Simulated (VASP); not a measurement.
# Si2Mo (I4/mmm) in VASP: electric field gradients with PBE

Aim: the electric field gradients of Si2Mo with PBE.

Program: VASP 6.6.1. These are calculated values, not measurements. Logs are shortened: lines on timing, memory, paths and dates and some standing lists are left out, and cuts for length are marked.

## Step 1: The cell of the first run

Symmetry: I4/mmm, No. 139, tetragonal system. The conventional cell has a = 3.200 Å, b = 3.200 Å, c = 7.861 Å, α = 90.00°, β = 90.00°, γ = 90.00°. Si (site symmetry 4mm) has 9 Si at 2.61 to 3.20 Å and 5 Mo at 2.62 Å within 3.4 Å. Within 3.5 Å of Mo (site symmetry 4/mmm) lie 10 Si at 2.62 Å and 4 Mo at 3.20 Å.

## Step 2: Electric field gradients, PBE

Contents of INCAR:

```
PREC = Accurate ; ENCUT = 520
EDIFF = 1E-8 ; ISMEAR = -1
SIGMA = 0.03 ; LREAL = F
LASPH = T ; NELM = 60
ALGO = Normal ; ISIF = 2
LWAVE = F ; LCHARG = F
GGA = PE ; LEFG = T
ISYM = 0 ; NBANDS = 18
```

Contents of KPOINTS:

```
regular mesh
0
Gamma
  12 12 16
```

Contents of POSCAR:

```
Si2Mo
1.0
   -1.6000000000      1.6000000000      3.9305000000
    1.6000000000     -1.6000000000      3.9305000000
    1.6000000000      1.6000000000     -3.9305000000
Si Mo
2 1
Direct
    0.3330000000      0.3330000000      0.0000000000
    0.6670000000      0.6670000000      0.0000000000
    0.0000000000      0.0000000000      0.0000000000
```

Potentials or basis: VASP PAW PBE potentials, release 64 (Si, Mo_sv).

Command:

```console
cat potpaw_PBE.64/Si/POTCAR potpaw_PBE.64/Mo_sv/POTCAR > POTCAR
mpirun -np 1 vasp_std > vasp.out
```

OUTCAR:

```text
PREC = Accurate
   ENCUT = 520
   EDIFF = 1E-8
   ISMEAR = -1
   LREAL = F
   LASPH = T
   NELM = 60
   ISIF = 2
   GGA = PE
   ISYM = 0

 ion  position               nearest neighbor table
   1  0.333  0.333  0.000-   2 2.61   2 2.61   2 2.61   2 2.61   3 2.62   3 2.62   3 2.62   3 2.62
                             3 2.62   2 2.63
   2  0.667  0.667  0.000-   1 2.61   1 2.61   1 2.61   1 2.61   3 2.62   3 2.62   3 2.62   3 2.62
                             3 2.62   1 2.63
   3  0.000  0.000  0.000-   2 2.62   1 2.62   2 2.62   1 2.62   2 2.62   1 2.62   1 2.62   2 2.62
                             1 2.62   2 2.62

IMPORTANT INFORMATION: All symmetrisations will be switched off!
NOSYMM: (Re-)initialisation of all symmetry stuff for point group C_1.

----------------------------------------------------------------------------------------

                                     Primitive cell

  volume of cell :      40.2483

  direct lattice vectors                    reciprocal lattice vectors
    -1.600000000  1.600000000  3.930500000     0.000000000  0.312500000  0.127210279
     1.600000000 -1.600000000  3.930500000     0.312500000  0.000000000  0.127210279
     1.600000000  1.600000000 -3.930500000     0.312500000  0.312500000  0.000000000

  length of vectors
     4.535287229  4.535287229  4.535287229     0.337399918  0.337399918  0.441941738

  position of ions in fractional coordinates (direct lattice)
     0.333000000  0.333000000  0.000000000
     0.667000000  0.667000000  0.000000000
     0.000000000  0.000000000  0.000000000

  ion indices of the primitive-cell ions
   primitive index   ion index
                 1           1
                 2           2
                 3           3

----------------------------------------------------------------------------------------

 KPOINTS: regular mesh

Automatic generation of k-mesh.
 Grid dimensions read from file:
 generate k-points for:   12   12   16

 Generating k-lattice:

  Cartesian coordinates                     Fractional coordinates (reciprocal lattice)
[... 123 lines left out ...]
  ---------------------------------------------------
  ext. energy  EPLUGINS =         0.00000000
  ---------------------------------------------------
  free energy    TOTEN  =       -23.25318175 eV

  energy without entropy =      -23.25246356  energy(sigma->0) =      -23.25282265

 E-fermi :  12.2972     XC(G=0): -12.4279

 val. band max:       12.2771062718   @ k =  -0.2500  -0.2500   0.1875
 cond. band min:      12.3067875666   @ k =   0.4167  -0.4167   0.3750
 fundamental gap:      0.0296812948
 Fermi energy:        12.2971892453

 k-point     1 :       0.0000    0.0000    0.0000
  band No.  band energies     occupation
      1     -48.4667      2.00000
      2     -22.6305      2.00000
      3     -22.5322      2.00000
      4     -22.5312      2.00000
      5      -1.1902      2.00000
      6       5.9297      2.00000
[... 481 lines left out ...]
      5       1.3135      2.00000
      6       4.5666      2.00000
[... 10 lines left out ...]
     17      19.7968      0.00000
     18      20.7647      0.00000

 [... further k-points ...]

------------------------ aborting loop because EDIFF is reached ----------------------------------------

  FORCE on cell =-STRESS in cart. coord.  units (eV):
  Direction    XX          YY          ZZ          XY          YZ          ZX
  --------------------------------------------------------------------------------------
  -------------------------------------------------------------------------------------
  Total        0.7037118      0.7037118      0.3934229      0.0029584     -0.0014274     -0.0014274
  in kB       28.0128731     28.0128726     15.6611088      0.1177657     -0.0568190     -0.0568190
  external PRESSURE =      23.8956182 kB  Pullay stress =       0.0000000 kB

 VOLUME and BASIS-vectors are now :
 -----------------------------------------------------------------------------
  energy-cutoff  :      520.00
  volume of cell :       40.25
      direct lattice vectors                 reciprocal lattice vectors
    -1.600000000  1.600000000  3.930500000     0.000000000  0.312500000  0.127210279
     1.600000000 -1.600000000  3.930500000     0.312500000  0.000000000  0.127210279
     1.600000000  1.600000000 -3.930500000     0.312500000  0.312500000  0.000000000

 POSITION                                       TOTAL-FORCE (eV/Angst)
 -----------------------------------------------------------------------------------
      0.00000      0.00000      2.61771         0.000700      0.000700      0.279182
      0.00000      0.00000      5.24329        -0.000700     -0.000700     -0.279182
      0.00000      0.00000      0.00000        -0.000000      0.000000     -0.000000
 -----------------------------------------------------------------------------------
    total drift:                               -0.000000      0.000000     -0.000000

  FREE ENERGIE OF THE ION-ELECTRON SYSTEM (eV)
  ---------------------------------------------------
  free  energy   TOTEN  =       -23.2531817519 eV

  energy  without entropy=      -23.2524635576  energy(sigma->0) =      -23.25282265

 Electric field gradients (V/A^2)
---------------------------------------------------------------------
 ion       V_xx      V_yy      V_zz      V_xy      V_xz      V_yz
---------------------------------------------------------------------
   1       5.919     5.919   -11.839    -0.039     0.001     0.001
   2       5.919     5.919   -11.839    -0.039     0.001     0.001
   3      28.781    28.781   -57.562    -0.291    -0.061    -0.061
---------------------------------------------------------------------

 Electric field gradients after diagonalization (V/A^2)
 (convention: |V_zz| > |V_xx| > |V_yy|)
----------------------------------------------------------------------
 ion       V_xx      V_yy      V_zz     asymmetry (V_yy - V_xx)/ V_zz
----------------------------------------------------------------------
   1       5.959     5.880   -11.839       0.007
   2       5.959     5.880   -11.839       0.007
   3      29.072    28.490   -57.562       0.010
----------------------------------------------------------------------

           NMR quadrupolar parameters

 Cq : quadrupolar parameter    Cq=e*Q*V_zz/h
 eta: asymmetry parameters     (V_yy - V_xx)/ V_zz
 Q  : nuclear electric quadrupole moment in mb (millibarn)
----------------------------------------------------------------------
 ion       Cq(MHz)       eta       Q (mb)
----------------------------------------------------------------------
   1      -0.029       0.007       1.000
   2      -0.029       0.007       1.000
   3      -0.139       0.010       1.000
----------------------------------------------------------------------
```

OSZICAR:

```text
N       E                     dE             d eps       ncg     rms          rms(c)
DAV:   1     0.120440119293E+03    0.12044E+03   -0.11268E+04 41680   0.116E+03
DAV:   2    -0.210252593505E+02   -0.14147E+03   -0.13861E+03 49432   0.298E+02
DAV:   3    -0.241462374909E+02   -0.31210E+01   -0.30835E+01 51752   0.392E+01
DAV:   4    -0.241642825245E+02   -0.18045E-01   -0.18030E-01 49200   0.322E+00
DAV:   5    -0.241644012152E+02   -0.11869E-03   -0.11868E-03 48598   0.278E-01    0.213E+01
DAV:   6    -0.234146362213E+02    0.74976E+00   -0.58881E+00 43946   0.157E+01    0.466E+00
DAV:   7    -0.232881514577E+02    0.12648E+00   -0.89495E-01 43320   0.564E+00    0.443E+00
DAV:   8    -0.232539355220E+02    0.34216E-01   -0.98496E-02 45012   0.233E+00    0.446E-01
DAV:   9    -0.232532411366E+02    0.69439E-03   -0.18987E-03 50316   0.354E-01    0.251E-01
DAV:  10    -0.232531973712E+02    0.43765E-04   -0.50721E-04 46098   0.190E-01    0.530E-02
DAV:  11    -0.232531854689E+02    0.11902E-04   -0.17269E-04 45270   0.980E-02    0.410E-02
DAV:  12    -0.232531825802E+02    0.28887E-05   -0.26417E-05 44396   0.361E-02    0.839E-03
DAV:  13    -0.232531819310E+02    0.64921E-06   -0.13468E-06 45126   0.965E-03    0.256E-03
DAV:  14    -0.232531817702E+02    0.16084E-06   -0.32590E-08 39346   0.125E-03    0.545E-04
DAV:  15    -0.232531817350E+02    0.35169E-07   -0.32803E-09 23608   0.422E-04    0.685E-04
DAV:  16    -0.232531817506E+02   -0.15651E-07   -0.63796E-10 22772   0.183E-04    0.856E-05
DAV:  17    -0.232531817519E+02   -0.13033E-08   -0.43154E-11 22326   0.533E-05
   1 F= -.23253182E+02 E0= -.23252823E+02  d E =-.718194E-03
```

stdout:

```text
POSCAR found type information on POSCAR SiMo
 POSCAR found :  2 types and       3 ions
 scaLAPACK will be used
 LDA part: xc-table for (Slater+PW92), standard interpolation
[... 27 lines left out ...]
ion   2

     0.0000353     0.0369289    -0.0012364     9.5288406    -0.0012364    -0.0000001
     0.0000487     0.0369289    -0.0012364     9.5288308    -0.0012364    -0.0000001
     0.0000670     0.0369288    -0.0012364     9.5288144    -0.0012364    -0.0000001
     0.0000923     0.0369287    -0.0012364     9.5287873    -0.0012364    -0.0000001
[... 7 lines left out ...]
     0.0000532     0.2696125     0.0567797    46.1096717     0.0567798    -0.0000090
     0.0000733     0.2696089     0.0567807    46.1084045     0.0567808    -0.0000090
     0.0001009     0.2696032     0.0567823    46.1064151     0.0567824    -0.0000090
     0.0001390     0.2695945     0.0567849    46.1033098     0.0567850    -0.0000090
```

It took 29 min on 1 thread of Oxide Virtual Turin-like, shared host; peak memory 0.81 GiB.

What came out:

```yaml
Free_energy: -23.2532 eV
Pressure: 2.4 GPa
Largest_force: 0.279 eV/Å
Band_gap_on_the_k_mesh: zero (bands 11 and 12 overlap by 1.01 eV)
Largest_electric_field_gradient_by_atom: Si -11.8; Mo -57.6 V/Å²
```

Forces on the atoms (eV/Å):
```
Si   0.001  0.001  0.279
Si  -0.001 -0.001 -0.279
Mo   0.000  0.000  0.000
```

Electric field gradients, principal values (V/Å²):
```csv
atom,least,middle,greatest (by size)
1 Si,5.880,5.959,-11.839
2 Si,5.880,5.959,-11.839
3 Mo,28.490,29.072,-57.562
```

Caveat: without QUAD_EFG the Cq values of the log hold for a quadrupole moment of 1 mb, not for the nuclei.

The gap in the log of VASP goes by the Fermi energy; the results here count the filled bands.